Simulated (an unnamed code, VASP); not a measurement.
## One calculation of Cr, two programs

INCAR

```
ALGO = Normal
DIPOL = 0.5 0.5 0.500
EDIFF = 1E-7
ENCUT = 520
GGA = PE
IDIPOL = 3
ISIF = 2
ISMEAR = -1
ISPIN = 2
LASPH = True
LCHARG = False
LDIPOL = True
LMAXMIX = 4
LORBIT = 11
LREAL = False
LWAVE = False
MAGMOM = 2
NBANDS = 16
NELM = 150
PREC = Accurate
SIGMA = 0.08
```

File KPOINTS:

```
k-points
0
Gamma
  10 10 1
```

POSCAR

```
Cr
1.0
    4.0283716178      0.0000000000      0.0000000000
   -2.0141858089      3.4886721569      0.0000000000
    0.0000000000      0.0000000000      9.0000000000
Cr
1
Direct
    0.0000000000      0.0000000000      0.5000000000
```

Input for the unnamed code:

```yaml
crystal:
  lattice:
    - [4.0283716178, 0.0, 0.0]
    - [-2.0141858089, 3.4886721569, 0.0]
    - [0.0, 0.0, 9.0]
  atoms:
    - { symbol: Cr, position: [0.0, 0.0, 0.5], spin: 2.0 }
magnetization:
  spin_polarized: true
kpoints:
  mp_grid: { grid: [10, 10, 1] }
scf:
  occupations: { method: fermi_dirac, width: 0.08 }
hamiltonian:
  xc: pbe
  pseudopotentials: { kind: paw }
output:
  forces: true
  stress: true
  eigenvalues: true
efield:
  axis: 3
  amplitude: 0
  dipole_correction: true
```

Alike in both runs: task single point; functional PBE; k mesh 10 × 10 × 1; occupations fermi-dirac, width 0.08 eV; collinear spin.

|  | VASP | unnamed code |
| --- | --- | --- |
| version | VASP 6.6.1 | unnamed code |
| potentials or method | VASP PAW PBE potentials, release 64 (Cr_pv) | PAW with the unnamed code's default frozen-core files, scalar-relativistic |
| plane-wave cutoff (eV) | 520 | 420 |
| valence electrons in the cell | 12 | 14 |

The unnamed code gave:

- net moment per atom (μB): 5.23
- size of the moment on the site where the two differ most (μB): 4.90

Q: What did VASP give for the same quantities?

A: net moment per atom (μB): 5.23; size of the moment on the site where the two differ most (μB): 4.33.

Site moments also hang on the region over which each program counts them. VASP's potentials hold 12 valence electrons a cell and the unnamed code's 14, so a difference there can come from the potentials and not from the codes. The unnamed code's warnings: vacuum density over bound.

Time and hardware:

- unnamed code: 4.3 s of wall time on 2 threads of an Intel Xeon Platinum 8259CL (Skylake/Cascade Lake), started by `dft run input.yaml --threads 2 --pin off --max-ram 6144MiB --backend cpu --events-out ev --progress --plain --runs-dir out`.

Each time is that of a single run on a host shared with other jobs, which can slow it. A run may also have computed things that aren't shown. The unnamed code was a development build. These times show the scale of the cost.
